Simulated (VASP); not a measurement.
Wanted: the native input for a VASP 6.6.1 run.

```yaml
Task: single point
Functional: PBE
Dispersion: D3(BJ)
Potentials_or_basis: VASP PAW PBE potentials, release 64 (Te, Mo_sv)
Cutoff: 500 eV
k_mesh: 9 × 9 × 2
Occupations: gaussian, width 0.02 eV
Spin: no spin polarisation
Dipole_correction: no
Further_INCAR_settings: ALGO = Normal; EDIFF = 1e-06; NBANDS = 35
```

The structure of Te2Mo lies in POSCAR:

```
Te2Mo
1.0
    3.4966035297      0.0000000000      0.0000000000
   -1.7483017649      3.0281474837      0.0000000000
    0.0000000000      0.0000000000     13.6999429115
Te Mo
4 2
Direct
    0.3333333333      0.6666666667      0.6173630724
    0.6666666667      0.3333333333      0.1173630724
    0.3333333333      0.6666666667      0.8826369276
    0.6666666667      0.3333333333      0.3826369276
    0.3333333333      0.6666666667      0.2500000000
    0.6666666667      0.3333333333      0.7500000000
```

One way to write it, as run:

INCAR

```
ALGO     = Normal         # electronic algorithm
EDIFF    = 1E-6           # SCF threshold, eV
ENCUT    = 500            # plane-wave cutoff, eV
GGA      = PE             # functional
GGA_COMPAT= F            
ISIF     = 2              # what is computed and relaxed
ISMEAR   = 0              # smearing method
IVDW     = 12             # dispersion correction
LASPH    = T              # aspherical terms in the spheres
LCHARG   = F              # write CHGCAR
LREAL    = F              # projectors in reciprocal space
LWAVE    = F              # write WAVECAR
NBANDS   = 35             # bands
NELM     = 120            # most SCF steps
PREC     = Accurate       # precision mode
SIGMA    = 0.02           # smearing width, eV
```

KPOINTS

```
k-points
0
Gamma
  9 9 2
```

Potentials or basis: VASP PAW PBE potentials, release 64 (Te, Mo_sv).

Launch:

```bash
$ cat potpaw_PBE.64/Te/POTCAR potpaw_PBE.64/Mo_sv/POTCAR > POTCAR
$ mpirun -np 1 vasp_std > vasp.out
```

It gave:

* Pressure: 0.0 GPa
* Largest force: 0.015 eV/Å
* Band gap on the k mesh: 0.67 eV (least direct gap 1.04 eV)
* Dispersion energy per atom: -0.554 eV

Caveat: spin-orbit coupling is left out, which moves the levels of the heavy elements.

It took 2.3 min on 1 thread of Intel Xeon 8481C, on a shared host, peak memory 0.32 GiB.
